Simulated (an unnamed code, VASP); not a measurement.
**AgC2: VASP beside the unnamed code**

```
Ag C
1.0
     4.85918    0.00000    0.00000
    -2.42959    4.20817    0.00000
     0.00000    0.00000    3.39984
Ag C
2 4
Cartesian
  2.4296 1.4027 1.6999
  0.0000 2.8054 1.6999
  0.4374 0.7576 0.0000
  -1.9922 3.4505 0.0000
  3.9843 0.0000 0.0000
  0.0000 0.0000 1.6999
```

Change from the starting cell: species swapped into the Mg2Cd type (P-62m, No. 189).

Alike in both runs: functional PBE; k mesh 4 × 4 × 4; occupations gaussian, width 0.2 eV; no spin polarisation.

The unnamed code relaxed the structure, and its values are those at the end. VASP's run is a single point on that final structure, the one shown.

|  | VASP | unnamed code |
| --- | --- | --- |
| version | VASP 6.6.1 | unnamed code |
| potentials or method | VASP PAW PBE potentials, release 64 (Ag_sv_GW, C) | scalar-relativistic, plane waves, PAW |
| plane-wave cutoff (eV) | 700 | 420 |
| valence electrons in the cell | 54 | 54 |

```csv
,VASP,unnamed code,unnamed code less VASP
gap on the k mesh at the Fermi level (eV),none,none,-
pressure (GPa),-0.2,-0.2,-0.06
rms of the force components (eV/Å),0.023,0.013,-0.0093
```

A gap of «none» marks a metal or a gap that the smearing closes.

The k mesh is coarse, so the values compare programs but aren't converged.

Time and hardware:

|  | VASP | unnamed code |
| --- | --- | --- |
| wall time | not given | 13 s |
| run on | 1 core | 1 thread |
| processor | AMD EPYC 7R13 (Zen 3) | AMD EPYC 9R45 (Zen 5) |
| launch command | `mpirun -np 1 vasp_std > vasp.out` | `dft run input.yaml --threads 1 --pin off --max-ram 2560MiB --backend cpu --events-out ev --progress --plain --runs-dir out` |

Each run was timed once on a shared host, so it is rough. The unnamed code's time covers its whole relaxation, of 13 steps. The unnamed code was a development build.
